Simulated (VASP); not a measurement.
VN2: single point with PBEsol

The system is VN2.

```xyz
6
Lattice="-2.1303 2.1303 2.4553 2.1303 -2.1303 2.4553 2.1303 2.1303 -2.4553" Properties=species:S:1:pos:R:3 pbc="T T T"
V     0.0000    0.0000    1.2276
V     0.0000    0.0000    3.6829
N     2.6171    0.4868    0.0000
N     1.6435    0.4868    2.4553
N    -0.4868    1.6435    2.4553
N     0.4868    1.6435    0.0000
```

| Item | Value |
| --- | --- |
| Program | VASP 6.6.1 |
| Task | single point |
| Functional | PBEsol |
| Potentials or basis | VASP PAW PBE potentials, release 64 (V_sv, N) |
| Cutoff | 520 eV |
| k mesh | 12 × 12 × 12 |
| Occupations | gaussian, width 0.1 eV |
| Spin | no spin polarisation |

```yaml
Pressure: 0.8 GPa
Largest_force: 0.085 eV/Å
Band_gap_on_the_k_mesh: zero (band 23 reaches 12.11 eV, above the bottom of band 24 at 11.70 eV)
```

Forces on the atoms (eV/Å):
```
V    0.000  0.000  0.000
V    0.000  0.000  0.000
N    0.060  0.060  0.000
N   -0.060  0.060  0.000
N   -0.060 -0.060  0.000
N    0.060 -0.060  0.000
```

Stress tensor (GPa, compression positive):
```
0.99 0.00 0.00
0.00 0.99 0.00
0.00 0.00 0.52
```

Levels at points of the mesh, in eV from the Fermi level:
| k point | band 21 | band 22 | band 23 | band 24 | band 25 | band 26 |
| --- | --- | --- | --- | --- | --- | --- |
| (0.00, 0.00, 0.00) | -2.80 | -2.71 | -2.71 | 0.79 | 0.95 | 0.95 |
| (0.50, 0.00, 0.00) | -3.31 | -3.31 | 0.17 | 0.17 | 0.77 | 0.77 |
| (0.50, 0.50, 0.00) | -2.92 | -2.76 | -1.41 | 0.01 | 0.84 | 1.16 |
| (0.50, 0.50, 0.50) | -2.19 | -0.29 | -0.21 | -0.18 | -0.05 | 0.02 |

It took 3 min on 1 thread of Intel(R) Xeon(R) Platinum 8488C (Sapphire Rapids) (shared host), peak memory 0.3 GiB.

Caveat: the PAW data sets were made with another functional, which shifts forces and pressure a little; the run has no spin polarisation. With open d or f shells a metallic result of PBEsol can be an artefact of self-interaction; +U or a hybrid may open a gap.
